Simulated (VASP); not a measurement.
# GaN in VASP: single point with PBEsol+D3(BJ)

Aim: the single point of GaN with PBEsol+D3(BJ).

Program: VASP 6.6.1. These are calculated values, not measurements. Logs are shortened: lines on timing, memory, paths and dates and some standing lists are left out, and cuts for length are marked.

### 1 The cell of the first run

The cell holds a slab with vacuum, 2 atoms: a = 3.180 Å, b = 3.180 Å, c = 21.400 Å, α = 90.00°, β = 90.00°, γ = 120.00°.

### 2 Single point, PBEsol+D3(BJ)

The input, INCAR:

```
PREC = Accurate
ENCUT = 520
EDIFF = 1E-6
ISMEAR = 0
SIGMA = 0.04
LREAL = F
LASPH = T
NELM = 120
ALGO = Normal
ISIF = 2
LWAVE = F
LCHARG = F
LDIPOL = T
IDIPOL = 3
DIPOL = 0.5 0.5 0.658
GGA = PS
IVDW = 12
NBANDS = 16
GGA_COMPAT = F
NELMDL = -8
```

The input, KPOINTS:

```
Automatic mesh
0
Gamma
  12 12 1
```

The input, POSCAR:

```
GaN
1.0
    3.1800180724      0.0000000000      0.0000000000
   -1.5900090362      2.7539764352      0.0000000000
    0.0000000000      0.0000000000     21.4000000000
Ga N
1 1
Direct
    0.3333333333      0.6666666667      0.6574713852
    0.6666666667      0.3333333333      0.6585457147
```

Potentials or basis: VASP PAW PBE potentials, release 64 (Ga_d, N).

Launch:

```console
$ cat potpaw_PBE.64/Ga_d/POTCAR potpaw_PBE.64/N/POTCAR > POTCAR
$ mpirun -np 1 vasp_std > vasp.out
```

OUTCAR:

```text
PREC = Accurate
   ENCUT = 520
   EDIFF = 1E-6
   ISMEAR = 0
   LREAL = F
   LASPH = T
   NELM = 120
   ISIF = 2
   GGA = PS
   IVDW = 12
   NELMDL = -8
 IVDW          = 12

 ion  position               nearest neighbor table
   1  0.333  0.667  0.657-   2 1.84   2 1.84   2 1.84
   2  0.667  0.333  0.659-   1 1.84   1 1.84   1 1.84

  LATTYP: Found a hexagonal cell.
 ALAT       =     3.1800180724
 C/A-ratio  =     6.7295215036

  Lattice vectors:

 A1 = (   3.1800180724,   0.0000000000,   0.0000000000)
 A2 = (  -1.5900090362,   2.7539764352,   0.0000000000)
 A3 = (   0.0000000000,   0.0000000000,  21.4000000000)

Analysis of symmetry for initial positions (statically):
=====================================================================
 Subroutine PRICEL returns:
 Original cell was already a primitive cell.

 Routine SETGRP: Setting up the symmetry group for a
 hexagonal supercell.

 Subroutine GETGRP returns: Found  6 space group operations
 (whereof  6 operations were pure point group operations)
 out of a pool of 24 trial point group operations.

The static configuration has the point symmetry C_3v.

Analysis of symmetry for dynamics (positions and initial velocities):
=====================================================================
 Subroutine PRICEL returns:
 Original cell was already a primitive cell.

 Routine SETGRP: Setting up the symmetry group for a
 hexagonal supercell.

 Subroutine GETGRP returns: Found  6 space group operations
 (whereof  6 operations were pure point group operations)
 out of a pool of 24 trial point group operations.

The dynamic configuration has the point symmetry C_3v.

 Subroutine INISYM returns: Found  6 space group operations
 (whereof  6 operations are pure point group operations),
 and found     1 'primitive' translations

----------------------------------------------------------------------------------------

                                     Primitive cell

  volume of cell :     187.4147

  direct lattice vectors                    reciprocal lattice vectors
     3.180018072  0.000000000  0.000000000     0.314463622  0.181555657  0.000000000
    -1.590009036  2.753976435  0.000000000     0.000000000  0.363111313  0.000000000
     0.000000000  0.000000000 21.400000000     0.000000000  0.000000000  0.046728972

  length of vectors
     3.180018072  3.180018072 21.400000000     0.363111313  0.363111313  0.046728972
[... 74 lines left out ...]
   NELM   =    120;   NELMIN=  2; NELMDL= -8     # of ELM steps
   EDIFF  = 0.1E-05   stopping-criterion for ELM
   LREAL  =      F    real-space projection
[... 7 lines left out ...]
   TEBEG  =    0.0;   TEEND  =   0.0 temperature during run
   PSTRESS=    0.0 pullay stress
   NELECT =      18.0000    total number of electrons
   NUPDOWN=      -1.0000    fix difference up-down
   EMIN   =  10.00;   EMAX   =-10.00  energy-range for DOS
   EFERMI =   0.00;   METHOD = LEGACY
   ISMEAR =     0;   SIGMA  =   0.04  broadening in eV -4-tet -1-fermi 0-gaus
   EFERMI_NEDOS =   21; number of points for ismear=-14 and -15
   IALGO  =     38    algorithm
   IMIX   =      4    mixing-type and parameters
     AMIX     =   0.40;   BMIX     =  1.00
     AMIX_MAG =   1.60;   BMIX_MAG =  1.00
  volume/ion in A,a.u.               =      93.71       632.37
  Fermi-wavevector in a.u.,A,eV,Ry     =   0.749718  1.416761  7.647518  0.562077
  Thomas-Fermi vector in A             =   1.846302
   LORBIT       =      0    0 simple, 1 ext, 2 COOP (PROOUT), +10 PAW based schemes
   GGA     = PS    functional components
   LHFCALC =     F    Hartree Fock is set to
   AEXX    =    0.0000 exact exchange contribution
   IVDW    =    12    specifies the selected vdW correction
   LEPSILON=     F    determine dielectric tensor
   LRPA    =     F    only Hartree local field effects (RPA)
 non-spin polarized calculation
 Gauss-broadening in eV      SIGMA  =   0.04
  energy-cutoff  :      520.00
  volume of cell :      187.41
 maximum number of plane-waves:      5079
 NGX is ok and might be reduce to    24
   NGX = 11   NGY = 11   NGZ = 79

 dipolmoment           0.000000      0.000000     -0.000001 electrons x Angstroem

 number of electron      18.0000002 magnetization

 dipolmoment           0.000000      0.000000      0.006660 electrons x Angstroem

 Free energy of the ion-electron system (eV)
  ---------------------------------------------------
  ext. energy  EPLUGINS =         0.00000000
  ---------------------------------------------------
  free energy    TOTEN  =       -12.25432003 eV

  energy without entropy =      -12.25432003  energy(sigma->0) =      -12.25432003

 E-fermi :  -3.9500     XC(G=0):  -2.0812

 val. band max:       -4.1454700604   @ k =   0.3333   0.3333   0.0000
 cond. band min:      -1.7957693084   @ k =   0.0000   0.0000   0.0000
 fundamental gap:      2.3497007520
 Fermi energy:        -3.9500102863

 k-point     1 :       0.0000    0.0000    0.0000
  band No.  band energies     occupation
      1     -19.5136      2.00000
      2     -17.4595      2.00000
      3     -17.4595      2.00000
      4     -17.1657      2.00000
      5     -17.1657      2.00000
      6     -16.5062      2.00000
[... 338 lines left out ...]
      3     -17.2815      2.00000
      4     -17.2245      2.00000
      5     -17.1260      2.00000
      6     -14.9211      2.00000
[... 8 lines left out ...]
     15       7.2754      0.00000
     16       7.6105      0.00000

------------------------ aborting loop because EDIFF is reached ----------------------------------------

 vacuum level on the upper side and lower side of the slab       (xc-potential included)        -0.038        -0.173

 Edisp (eV)   -0.13102

 E8    (eV) :    -0.0855

  FORCE on cell =-STRESS in cart. coord.  units (eV):
  Direction    XX          YY          ZZ          XY          YZ          ZX
  --------------------------------------------------------------------------------------
  -------------------------------------------------------------------------------------
  Total      -0.16287    -0.16287    -0.01661     0.00000     0.00000     0.00000
  in kB      -1.39232    -1.39232    -0.14198     0.00000     0.00000     0.00000
  external pressure =       -0.98 kB  Pullay stress =        0.00 kB

 VOLUME and BASIS-vectors are now :
 -----------------------------------------------------------------------------
  energy-cutoff  :      520.00
  volume of cell :      187.41
      direct lattice vectors                 reciprocal lattice vectors
     3.180018072  0.000000000  0.000000000     0.314463622  0.181555657  0.000000000
    -1.590009036  2.753976435  0.000000000     0.000000000  0.363111313  0.000000000
     0.000000000  0.000000000 21.400000000     0.000000000  0.000000000  0.046728972

 POSITION                                       TOTAL-FORCE (eV/Angst)
 -----------------------------------------------------------------------------------
     -0.00000      1.83598     14.06989         0.000000      0.000000      0.087220
      1.59001      0.91799     14.09288        -0.000000     -0.000000     -0.087220
 -----------------------------------------------------------------------------------
    total drift:                                0.000006     -0.000003     -0.000158

  FREE ENERGIE OF THE ION-ELECTRON SYSTEM (eV)
  ---------------------------------------------------
  free  energy   TOTEN  =       -12.3853394157 eV

  energy  without entropy=      -12.3853394157  energy(sigma->0) =      -12.38533942

 vacuum level on the upper side and lower side of the slab         1.192         1.054
```

Wall time 2.9 min (1 thread of Intel Xeon 8259CL, shared host); peak memory 0.31 GiB.

What came out:

```yaml
Free_energy: -12.3853 eV
Largest_force: 0.087 eV/Å
Band_gap_on_the_k_mesh: 2.35 eV (least direct gap 2.60 eV)
Dispersion_energy_per_atom: -0.066 eV
```

Forces on the atoms (eV/Å):
```
Ga   0.000  0.000  0.087
N    0.000  0.000 -0.087
```

Caveat: the PAW data sets were made with another functional, which shifts forces and pressure a little.
